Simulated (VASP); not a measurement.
Rh: elastic constants with PBEsol

Rh:

```
CELL_PARAMETERS angstrom
0.00000 1.89785 1.89785
1.89785 0.00000 1.89785
1.89785 1.89785 0.00000
ATOMIC_POSITIONS crystal
Rh 0.00000 0.00000 0.00000
```

```
Program                   : VASP 6.6.1
Task                      : elastic constants
Functional                : PBEsol
Potentials or basis       : VASP PAW PBE potentials, release 64 (Rh_pv)
Cutoff                    : 600 eV
k mesh                    : 10 × 10 × 10
Occupations               : fermi-dirac, width 0.05 eV
Spin                      : no spin polarisation
Dipole correction         : no
Ions in elastic constants : relaxed
Further INCAR settings    : ALGO = Fast; EDIFF = 1e-08; IBRION = 6; POTIM = 0.015; NSW = 1; ISIF = 3
```

The elastic constants C11, C12, C44 are 439, 198, 198 GPa. The voigt bulk modulus is 278 GPa.

Elastic tensor in Voigt notation (GPa, in the Cartesian axes of the cell as first typed):
```
439 198 198   0   0   0
198 439 198   0   0   0
198 198 439   0   0   0
  0   0   0 198   0   0
  0   0   0   0 198   0
  0   0   0   0   0 198
```

Clamped-ion elastic tensor (GPa):
```
439 198 198   0   0   0
198 439 198   0   0   0
198 198 439   0   0   0
  0   0   0 198   0   0
  0   0   0   0 198   0
  0   0   0   0   0 198
```

Wall time 4.2 min on 1 thread of Intel(R) Xeon(R) Platinum 8375C CPU @ 2.90GHz (Ice Lake), on a shared host, peak memory 0.23 GiB.

Pressure term: the cell is under a tension of 3.8 GPa (a pressure of −3.8 GPa), the mean of the first three numbers on OUTCAR's first "in kB" line. By convention, VASP's IBRION = 6 tables give the curvature of the energy in logarithmic strain, while the moduli and stability follow from the slopes of stress against strain. In a stressed cell the two differ by the pressure in the nine constants of the upper-left block (C11, C12, …, C33). So 3.8 GPa was taken from those nine, and the others, such as C44, are unchanged. That makes C11 439 GPa in place of 443, and the Voigt bulk modulus 278 GPa in place of 282.

Caveat: the cell is under stress, which shifts elastic constants; the PAW data sets were made with another functional, which shifts forces and pressure a little.
